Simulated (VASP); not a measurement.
A run of VASP 6.6.1:

Contents of POSCAR:

```
BP
1.0
    3.1872808106      0.0000000000      0.0000000000
   -1.5936404053      2.7602661510      0.0000000000
    0.0000000000      0.0000000000     21.3200000000
B P
1 1
Direct
    0.3333333333      0.6666666667      0.6527522988
    0.0000000000      0.0000000000      0.6523077301
```

INCAR.step1

```
ALGO = Normal
DIPOL = 0.5 0.5 0.653
EDIFF = 1E-5
ENCUT = 420
GGA = PE
GGA_COMPAT = False
IDIPOL = 3
ISIF = 2
ISMEAR = 0
LASPH = True
LCHARG = False
LDIPOL = True
LREAL = False
LWAVE = True
NBANDS = 11
NELM = 120
NELMDL = -8
PREC = Accurate
SIGMA = 0.04
```

Contents of INCAR.step2:

```
ALGO = Normal
DIPOL = 0.5 0.5 0.653
EDIFF = 1E-6
ENCUT = 420
GGA = PE
GGA_COMPAT = False
HFSCREEN = 0.2079
IDIPOL = 3
ISIF = 2
ISMEAR = 0
ISTART = 1
LASPH = True
LCHARG = False
LDIPOL = True
LHFCALC = True
LREAL = False
LWAVE = False
NBANDS = 11
NELM = 120
PREC = Accurate
PRECFOCK = Normal
SIGMA = 0.04
```

The input KPOINTS:

```
k-points
0
Gamma
  6 6 1
```

Potentials or basis: VASP PAW PBE potentials, release 64 (B, P).

The run is started by

```bash
$ cat potpaw_PBE.64/B/POTCAR potpaw_PBE.64/P/POTCAR > POTCAR
$ cp INCAR.step1 INCAR
$ mpirun -np 1 vasp_std > vasp.out
$ cp INCAR.step2 INCAR
$ mpirun -np 1 vasp_std > vasp.out
```

Hardware: 1 thread of Intel Xeon 8259CL (shared host).

**Question.** Estimate the wall time of this run.

**Answer.** Run time: 4.3 min on 1 thread of Intel Xeon 8259CL, on a shared host, peak memory 0.37 GiB. Counts: k points 7.
